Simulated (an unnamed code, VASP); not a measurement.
# One calculation of W2AuN3, two programs

```xyz
6
Lattice="2.7090 -4.6983 0.0044 2.7090 4.6983 0.0044 -0.0600 0.0000 2.7820" Properties=species:S:1:pos:R:3 pbc="T T T"
W     2.7090   -1.5649    0.0044
W     2.7090    1.5649    0.0044
Au    0.0000    0.0000    0.0000
N     1.3245    2.3491    1.3932
N     1.3245   -2.3491    1.3932
N     2.6790    0.0000    1.3954
```

Change from the starting cell: species swapped into the ErB2Ir3 type (C2/m, No. 12).

Alike in both runs: functional PBE; k mesh 3 × 3 × 4; occupations gaussian, width 0.15 eV; no spin polarisation.

The unnamed code relaxed the structure, and its values are those at the end. VASP's run is a single point on that final structure, the one shown.

|  | VASP | unnamed code |
| --- | --- | --- |
| version | VASP 6.6.1 | unnamed code |
| potentials or method | VASP PAW PBE potentials, release 64 (W_sv, Au_sv_GW, N) | scalar-relativistic, plane waves, PAW |
| plane-wave cutoff (eV) | 700 | 420 |
| valence electrons in the cell | 62 | 62 |

```csv
,VASP,unnamed code,unnamed code less VASP
gap on the k mesh at the Fermi level (eV),none,none,-
pressure (GPa),0.4,-0.4,-0.86
rms of the force components (eV/Å),0.006,0.006,0.0000
```

A gap of «none» marks a metal or a gap that the smearing closes. The functional is the same, so the differences come from potentials, cutoffs and numerics.

The k mesh is coarse, so the values compare programs but aren't converged. Spin-orbit coupling is off throughout.

Time and hardware:

- unnamed code: 19 s of wall time on 1 thread of an Arm Neoverse V1, started by `dft run input.yaml --threads 1 --pin off --max-ram 2560MiB --backend cpu --events-out ev --progress --plain --runs-dir out`.

Each time is that of a single run on a host shared with other jobs, which can slow it. The unnamed code's time covers its whole relaxation, of 6 steps. The unnamed code was a development build.
